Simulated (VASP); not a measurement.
A run of VASP 6.6.1 is set up as follows.

The input INCAR:

```
SYSTEM = LiH16ClO8
  PREC = Accurate
  ENCUT = 650
  EDIFF = 1E-6
  ISMEAR = -1
  SIGMA = 0.02
  LREAL = .FALSE.
  LASPH = .TRUE.
  NELM = 120
  ALGO = Normal
  ISIF = 2
  LWAVE = .FALSE.
  LCHARG = .FALSE.
  GGA = PE
  IVDW = 12
  NBANDS = 56
  GGA_COMPAT = .FALSE.
```

File KPOINTS:

```
regular mesh
0
G
  1 1 1
  0 0 0
```

POSCAR

```
LiH16ClO8
1.0
    6.4991950000     -0.1197490000     -0.0172490000
   -0.1197490000      6.3438360000      0.1291790000
   -0.0172490000      0.1291790000      6.7242410000
O H Li Cl
8 16 1 1
Direct
    0.1919032710      0.8378087081      0.8806321559
    0.3615555312      0.5021911836      0.7700741119
    0.7306987155      0.2162918827      0.3451041468
    1.1515615555      0.9501347281      0.4838205280
    0.1920956553      0.4558435265      0.2423512255
    0.8247237507      0.9623157286      0.7655012181
    0.4189609169      0.1482089991      1.0586594333
   -0.0593271751      0.3987635110      0.6185627187
    0.3039658192      0.9245380568      0.9171908331
    0.1042908131      0.9135415239      0.7890687636
    0.2935299762      0.6353130111      0.7960145984
    0.5006397645      0.5222338249      0.8127123778
    0.7382324844      0.3141219641      0.2319601292
    0.6540463285      0.1023403134      0.2910010848
    1.1497497189      0.8654768199      0.3656815100
    1.0213369541      0.9281509959      0.5578799784
    0.2790193330      0.5282830990      0.1414389701
    0.0549555695      0.5039672572      0.1865260246
    0.7879250800      1.0770245117      0.8467813647
    0.7836578294      0.8269639782      0.8416103668
    0.3302642647      0.2062680833      1.1566734779
    0.4371601009      0.2656610079      0.9609891661
   -0.1465706484      0.4521935274      0.7223057435
   -0.1608615667      0.3100268289      0.5393882139
    0.2212023112      0.3626541172      0.5339142696
    0.7605198971      0.5309162111      0.0110399051
```

Potentials or basis: VASP PAW PBE potentials, release 64 (O, H, Li_sv, Cl).

Launch:

```console
$ cat potpaw_PBE.64/O/POTCAR potpaw_PBE.64/H/POTCAR potpaw_PBE.64/Li_sv/POTCAR potpaw_PBE.64/Cl/POTCAR > POTCAR
$ mpirun -np 1 vasp_gam > vasp.out
```

Problem. What does it give for the largest force?

Solution. 2.602 eV/Å.

Problem. Estimate the pressure.

Solution. 1.9 GPa.

Problem. Estimate the dispersion energy per atom.

Solution. -0.044 eV.

Stress tensor (GPa, compression positive):
```
 2.21  1.23  0.72
 1.23  1.94 -0.01
 0.72 -0.01  1.68
```

Caveat: the k points lie up to 0.99 Å⁻¹ apart, too coarse for converged energies, forces and pressures; the atoms stand as in a frame of molecular dynamics.

The PBE+D3(BJ) single point behind this (26 atoms in its input) needed 39 s (wall time) on one MPI rank of Intel Xeon (Emerald Rapids). The host was shared with other jobs.
